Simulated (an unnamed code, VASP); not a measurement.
Two plane-wave programs on SnC2

```
Sn C
1.0
     5.51029    0.00000    0.00000
     0.00000    5.51029    0.00000
     0.00000    0.00000    3.38092
Sn C
2 4
Cartesian
  0.0000 0.0000 0.0000
  2.7551 2.7551 1.6905
  1.6310 1.6310 0.0000
  1.1241 4.3862 1.6905
  3.8792 3.8792 0.0000
  4.3862 1.1241 1.6905
```

Change from the starting cell: species swapped into the Ti2N type (P4_2/mnm, No. 136).

Alike in both runs: task relaxation of cell and atoms; functional PBE; k mesh 3 × 3 × 5; occupations gaussian, width 0.2 eV; no spin polarisation.

|  | VASP | unnamed code |
| --- | --- | --- |
| version | VASP 6.6.1 | unnamed code |
| potentials or method | VASP PAW PBE potentials, release 64 (Sn_d, C), cutoff 600 eV | scalar-relativistic, plane waves, PAW |
| valence electrons in the cell | 44 | 44 |

```tsv
	VASP	unnamed code	unnamed code less VASP
gap on the k mesh at the Fermi level, each at its own relaxed structure (eV)	none	none	-
relaxed volume (Å³/atom)	15.59	15.62	+0.031
relaxed length of the cell vector where the two differ most in proportion (Å)	5.128	5.135	+0.0077
```

A gap of «none» marks a metal or a gap that the smearing closes.

The k mesh is coarse, so the values compare programs but aren't converged.

Cost of the runs:

- unnamed code: 22 s of wall time on 1 thread of an Intel Xeon at 2.5 GHz (Skylake/Cascade Lake), started by `dft run input.yaml --threads 1 --pin off --max-ram 2560MiB --backend cpu --events-out ev --progress --plain --runs-dir out`.

Each run was timed once on a host shared with other jobs, which can slow it. The unnamed code's time covers its whole relaxation, of 6 steps. The unnamed code was a development build. These times show the scale of the cost.
